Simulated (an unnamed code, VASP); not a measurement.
# Two plane-wave programs on Ga2HN2

```
CELL_PARAMETERS angstrom
6.41315 0.00000 0.00000
-3.20657 5.55395 0.00000
0.00000 0.00000 18.00000
ATOMIC_POSITIONS crystal
Ga 0.16667 0.33333 0.22222
Ga 0.16667 0.83333 0.22222
Ga 0.66667 0.33333 0.22222
Ga 0.66667 0.83333 0.22222
N 0.33333 0.16667 0.22222
N 0.33333 0.66667 0.22222
N 0.83333 0.16667 0.22222
N 0.83333 0.66667 0.22222
H 0.95661 0.95661 0.24722
H 0.54339 0.54339 0.24722
```

Alike in both runs: task single point; functional PBE; dispersion D3(BJ); k mesh 6 × 6 × 1; occupations gaussian, width 0.05 eV; no spin polarisation.

|  | VASP | unnamed code |
| --- | --- | --- |
| version | VASP 6.6.1 | unnamed code |
| potentials or method | VASP PAW PBE potentials, release 64 (Ga_d, N, H) | scalar-relativistic, plane waves, PAW |
| plane-wave cutoff (eV) | 520 | 420 |
| valence electrons in the cell | 74 | 74 |

The unnamed code gave:

- gap on the k mesh at the Fermi level (eV): none
- rms of the force components (eV/Å): 0.677

Q: What did VASP give for the same quantities?

A: gap on the k mesh at the Fermi level (eV): none; rms of the force components (eV/Å): 0.680.

Atom by atom the forces differ by 0.005 eV/Å (rms over components). A gap of «none» marks a metal or a gap that the smearing closes. The unnamed code's warnings: structure snapped to symmetry.

Time and hardware:

|  | VASP | unnamed code |
| --- | --- | --- |
| wall time | not given | 23 s |
| run on | 1 core | 1 thread |
| processor | virtual AMD Turin | Intel Xeon 6975P-C (Granite Rapids) |
| launch command | `mpirun -np 1 vasp_std > vasp.out` | `dft run input.yaml --threads 1 --pin off --max-ram 3072MiB --backend cpu --events-out ev --progress --plain --runs-dir out` |

Each run was timed once on a shared host, so it is rough. A time includes anything else that the run computed. The unnamed code was a development build. These times show the scale of the cost.
